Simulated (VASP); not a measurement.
# Te2Mo in VASP: further runs, part 2 of 3

VASP 6.6.1.

**3. Single point, PBE+D3(BJ)**

This run uses another cell than the first one.

INCAR reads:

```
SYSTEM = Te2Mo
ALGO     = Normal         ! electronic algorithm
DIPOL    = 0.5 0.5 0.500
EDIFF    = 1E-6           ! SCF threshold, eV
ENCUT    = 400            ! plane-wave cutoff, eV
GGA      = PE             ! functional
GGA_COMPAT= .FALSE.      
IDIPOL   = 3            
ISIF     = 2              ! what is computed and relaxed
ISMEAR   = 0              ! smearing method
IVDW     = 12             ! dispersion correction
LASPH    = .TRUE.         ! aspherical terms in the spheres
LCHARG   = .TRUE.         ! write CHGCAR
LDIPOL   = .TRUE.       
LELF     = .TRUE.         ! ELF
LREAL    = .FALSE.        ! projectors in reciprocal space
LVACPOTAV= .TRUE.       
LVHAR    = .TRUE.       
LWAVE    = .FALSE.        ! write WAVECAR
NBANDS   = 20             ! bands
NELM     = 120            ! most SCF steps
NELMDL   = -8           
PREC     = Accurate       ! precision mode
SIGMA    = 0.02           ! smearing width, eV
```

KPOINTS reads:

```
k-points
0
G
  9 9 1
  0 0 0
```

POSCAR reads:

```
Te2Mo
1.0
    3.2940000000      0.0000000000      0.0000000000
   -1.6470000000      2.8526876801      0.0000000000
    0.0000000000      0.0000000000     32.0000000000
Mo Te
1 2
Direct
    0.0000000000      0.0000000000      0.5000000000
    0.3333333333      0.6666666667      0.5597187500
    0.3333333333      0.6666666667      0.4402812500
```

Potentials or basis: VASP PAW PBE potentials, release 64 (Mo_sv, Te).

Command:

```sh
cat potpaw_PBE.64/Mo_sv/POTCAR potpaw_PBE.64/Te/POTCAR > POTCAR
mpirun -np 1 vasp_std > vasp.out
```

OUTCAR:

```text
SYSTEM = Te2Mo
   EDIFF = 1E-6
   ENCUT = 400
   GGA = PE
   ISIF = 2
   ISMEAR = 0
   IVDW = 12
   LASPH = .TRUE.
   LREAL = .FALSE.
   NELM = 120
   NELMDL = -8
   PREC = Accurate
 IVDW          = 12

 ion  position               nearest neighbor table
   1  0.000  0.000  0.500-   2 2.70   3 2.70   2 2.70   3 2.70   2 2.70   3 2.70
   2  0.333  0.667  0.560-   1 2.70   1 2.70   1 2.70
   3  0.333  0.667  0.440-   1 2.70   1 2.70   1 2.70

  LATTYP: Found a hexagonal cell.
 ALAT       =     3.2940000000
 C/A-ratio  =     9.7146326655

  Lattice vectors:

 A1 = (   3.2940000000,   0.0000000000,   0.0000000000)
 A2 = (  -1.6470000000,   2.8526876801,   0.0000000000)
 A3 = (   0.0000000000,   0.0000000000,  32.0000000000)

Analysis of symmetry for initial positions (statically):
=====================================================================
 Subroutine PRICEL returns:
 Original cell was already a primitive cell.

 Routine SETGRP: Setting up the symmetry group for a
 hexagonal supercell.

 Subroutine GETGRP returns: Found 12 space group operations
 (whereof 12 operations were pure point group operations)
 out of a pool of 24 trial point group operations.

The static configuration has the point symmetry D_3h.

Analysis of symmetry for dynamics (positions and initial velocities):
=====================================================================
 Subroutine PRICEL returns:
 Original cell was already a primitive cell.

 Routine SETGRP: Setting up the symmetry group for a
 hexagonal supercell.

 Subroutine GETGRP returns: Found 12 space group operations
 (whereof 12 operations were pure point group operations)
 out of a pool of 24 trial point group operations.

The dynamic configuration has the point symmetry D_3h.

 Subroutine INISYM returns: Found 12 space group operations
 (whereof 12 operations are pure point group operations),
 and found     1 'primitive' translations

----------------------------------------------------------------------------------------

                                     Primitive cell

  volume of cell :     300.6961

  direct lattice vectors                    reciprocal lattice vectors
     3.294000000  0.000000000  0.000000000     0.303582271  0.175273306  0.000000000
    -1.647000000  2.852687680  0.000000000     0.000000000  0.350546612  0.000000000
     0.000000000  0.000000000 32.000000000     0.000000000  0.000000000  0.031250000

  length of vectors
     3.294000000  3.294000000 32.000000000     0.350546612  0.350546612  0.031250000

  position of ions in fractional coordinates (direct lattice)
     0.000000000  0.000000000  0.500000000
     0.333333333  0.666666667  0.559718750
     0.333333333  0.666666667  0.440281250

  ion indices of the primitive-cell ions
   primitive index   ion index
                 1           1
                 2           2
                 3           3

----------------------------------------------------------------------------------------

 KPOINTS: k-points

Automatic generation of k-mesh.
 Grid dimensions read from file:
 generate k-points for:    9    9    1

 Generating k-lattice:

  Cartesian coordinates                     Fractional coordinates (reciprocal lattice)
     0.033731363  0.019474812  0.000000000     0.111111111  0.000000000  0.000000000
     0.000000000  0.038949624  0.000000000     0.000000000  0.111111111  0.000000000
[... 27 lines left out ...]
   k-points           NKPTS =     12   k-points in BZ     NKDIM =     12   number of bands    NBANDS=     20
   number of dos      NEDOS =    301   number of ions     NIONS =      3
   total plane-waves  NPLWV = 120960
   dimension x,y,z NGX =    24 NGY =   24 NGZ =  210
   dimension x,y,z NGXF=    48 NGYF=   48 NGZF=  420
   ions per type =               1   2
   NGX,Y,Z   is equivalent  to a cutoff of  12.11, 12.11, 10.91 a.u.
   NGXF,Y,Z  is equivalent  to a cutoff of  24.23, 24.23, 21.82 a.u.
 SYSTEM =  Te2Mo
   PREC   = accura    normal or accurate (medium, high low for compatibility)
   ISTART =      0    job   : 0-new  1-cont  2-samecut
   ICHARG =      2    charge: 1-file 2-atom 10-const
   ISPIN  =      1    spin polarized calculation?
   LNONCOLLINEAR =      F non collinear calculations
   LSORBIT =      F    spin-orbit coupling
   LASPH  =      T    aspherical Exc in radial PAW
   ENCUT  =  400.0 eV  29.40 Ry    5.42 a.u.   5.37  5.37 52.18*2*pi/ulx,y,z
   NELM   =    120;   NELMIN=  2; NELMDL= -8     # of ELM steps
   EDIFF  = 0.1E-05   stopping-criterion for ELM
   LREAL  =      F    real-space projection
   EDIFFG = 0.1E-04   stopping-criterion for IOM
   NSW    =      0    number of steps for IOM
   IBRION =     -1    ionic relax: 0-MD 1-quasi-New 2-CG
   NFREE  =      0    steps in history (QN), initial steepest desc. (CG)
   ISIF   =      2    stress and relaxation
   ISYM   =      2    0-nonsym 1-usesym 2-fastsym
   POTIM  = 0.5000    time-step for ionic-motion
   TEBEG  =    0.0;   TEEND  =   0.0 temperature during run
   PSTRESS=    0.0 pullay stress
   NELECT =      26.0000    total number of electrons
   NUPDOWN=      -1.0000    fix difference up-down
   EMIN   =  10.00;   EMAX   =-10.00  energy-range for DOS
   EFERMI =   0.00;   METHOD = LEGACY
   ISMEAR =     0;   SIGMA  =   0.02  broadening in eV -4-tet -1-fermi 0-gaus
   EFERMI_NEDOS =   21; number of points for ismear=-14 and -15
   IALGO  =     38    algorithm
   IMIX   =      4    mixing-type and parameters
     AMIX     =   0.40;   BMIX     =  1.00
     AMIX_MAG =   1.60;   BMIX_MAG =  1.00
  volume/ion in A,a.u.               =     100.23       676.40
  Fermi-wavevector in a.u.,A,eV,Ry     =   0.723919  1.368009  7.130253  0.524059
  Thomas-Fermi vector in A             =   1.814257
   LORBIT       =      0    0 simple, 1 ext, 2 COOP (PROOUT), +10 PAW based schemes
   GGA     = PE    functional components
   LHFCALC =     F    Hartree Fock is set to
   AEXX    =    0.0000 exact exchange contribution
   IVDW    =    12    specifies the selected vdW correction
   LEPSILON=     F    determine dielectric tensor
   LRPA    =     F    only Hartree local field effects (RPA)
 non-spin polarized calculation
 Gauss-broadening in eV      SIGMA  =   0.02
  energy-cutoff  :      400.00
  volume of cell :      300.70
 maximum number of plane-waves:      5517
 NGX is ok and might be reduce to    24
   NGX = 11   NGY = 11   NGZ =105

 dipolmoment           0.000000      0.000000      0.000000 electrons x Angstroem

 number of electron      26.0000007 magnetization

 dipolmoment           0.000000      0.000000     -0.000000 electrons x Angstroem

 Free energy of the ion-electron system (eV)
  ---------------------------------------------------
  ext. energy  EPLUGINS =         0.00000000
  ---------------------------------------------------
  free energy    TOTEN  =       -17.58135551 eV

  energy without entropy =      -17.58135551  energy(sigma->0) =      -17.58135551

 E-fermi :  -0.9146     XC(G=0):  -2.8578

 val. band max:       -1.0741783079   @ k =   0.4444   0.0000   0.0000
 cond. band min:      -0.3962851681   @ k =   0.2222   0.1111   0.0000
 fundamental gap:      0.6778931398
 Fermi energy:        -0.9145643418

 k-point     1 :       0.0000    0.0000    0.0000
  band No.  band energies     occupation
      1     -61.9330      2.00000
      2     -36.2416      2.00000
      3     -35.8835      2.00000
      4     -35.8835      2.00000
      5     -14.8786      2.00000
      6     -14.0988      2.00000
[... 265 lines left out ...]
     19       4.1273      0.00000
     20       5.6322      0.00000

------------------------ aborting loop because EDIFF is reached ----------------------------------------

 vacuum level on the upper side and lower side of the slab       (xc-potential included)        -0.145        -0.145

 Edisp (eV)   -1.33191

 E8    (eV) :    -0.6457

  FORCE on cell =-STRESS in cart. coord.  units (eV):
  Direction    XX          YY          ZZ          XY          YZ          ZX
  --------------------------------------------------------------------------------------
  -------------------------------------------------------------------------------------
  Total       4.74022     4.74022    -0.50158     0.00000     0.00000    -0.00000
  in kB      25.25698    25.25698    -2.67254     0.00000     0.00000    -0.00000
  external pressure =       15.95 kB  Pullay stress =        0.00 kB

 VOLUME and BASIS-vectors are now :
 -----------------------------------------------------------------------------
  energy-cutoff  :      400.00
  volume of cell :      300.70
      direct lattice vectors                 reciprocal lattice vectors
     3.294000000  0.000000000  0.000000000     0.303582271  0.175273306  0.000000000
    -1.647000000  2.852687680  0.000000000     0.000000000  0.350546612  0.000000000
     0.000000000  0.000000000 32.000000000     0.000000000  0.000000000  0.031250000

 POSITION                                       TOTAL-FORCE (eV/Angst)
 -----------------------------------------------------------------------------------
      0.00000      0.00000     16.00000         0.000000     -0.000000      0.000000
     -0.00000      1.90179     17.91100        -0.000000      0.000000     -0.100761
     -0.00000      1.90179     14.08900        -0.000000      0.000000      0.100761
 -----------------------------------------------------------------------------------
    total drift:                                0.000000     -0.000000     -0.000000

  FREE ENERGIE OF THE ION-ELECTRON SYSTEM (eV)
  ---------------------------------------------------
  free  energy   TOTEN  =       -18.9132639586 eV

  energy  without entropy=      -18.9132639586  energy(sigma->0) =      -18.91326396

 vacuum level on the upper side and lower side of the slab         3.156         3.156
```

It took 69 s on 1 thread of Intel Xeon 8481C, shared host; peak memory 0.36 GiB.

What came out:

```
Free energy                            : -18.9133 eV
Largest force                          : 0.101 eV/Å
Band gap on the k mesh                 : 0.68 eV (least direct gap 1.20 eV)
Dispersion energy per atom             : -0.444 eV
Ionisation potential of the upper face : 4.23 eV
```

Forces on the atoms (eV/Å):
```
Mo   0.000  0.000  0.000
Te   0.000  0.000 -0.101
Te   0.000  0.000  0.101
```

Caveat: spin-orbit coupling is left out, which moves the levels of the heavy elements.

**4. Single point, PBE+D3(BJ)**

This run uses another cell than the first one.

INCAR reads:

```
  ALGO = Normal
  DIPOL = 0.5 0.5 0.500
  EDIFF = 1E-6
  ENCUT = 400
  GGA = PE
  GGA_COMPAT = False
  IDIPOL = 3
  ISIF = 2
  ISMEAR = 0
  IVDW = 12
  LASPH = True
  LCHARG = False
  LDIPOL = True
  LREAL = False
  LWAVE = False
  NBANDS = 20
  NELM = 120
  NELMDL = -8
  PREC = Accurate
  SIGMA = 0.02
```

KPOINTS reads:

```
k-points
0
Gamma
  9 9 1
```

POSCAR reads:

```
Te2Mo
1.0
    3.2940000000      0.0000000000      0.0000000000
   -1.6470000000      2.8526876801      0.0000000000
    0.0000000000      0.0000000000     32.0000000000
Mo Te
1 2
Direct
    0.0000000000      0.0000000000      0.5000000000
    0.3333333333      0.6666666667      0.5612031250
    0.3333333333      0.6666666667      0.4387968750
```

Command:

```sh
cat potpaw_PBE.64/Mo_sv/POTCAR potpaw_PBE.64/Te/POTCAR > POTCAR
mpirun -np 1 vasp_std > vasp.out
```

Wall time 87 s (1 thread of Intel Xeon 8481C, shared host); peak memory 0.36 GiB.

It converged, with:

```yaml
Free_energy: -18.8743 eV
Largest_force: 0.703 eV/Å
Band_gap_on_the_k_mesh: 0.50 eV (least direct gap 0.99 eV)
Dispersion_energy_per_atom: -0.439 eV
```

Forces in eV/Å, atoms in the order of the input:
```
Mo   0.000  0.000  0.000
Te   0.000  0.000 -0.703
Te   0.000  0.000  0.703
```

Levels at points of the mesh, in eV from the valence-band top:
```tsv
k point	band 11	band 12	band 13	band 14	band 15	band 16
(0.00, 0.00, 0.00)	-1.46	-0.65	-0.65	3.32	3.55	3.55
```

Caveat: spin-orbit coupling is left out, which moves the levels of the heavy elements.

[end of part 2 of 3]
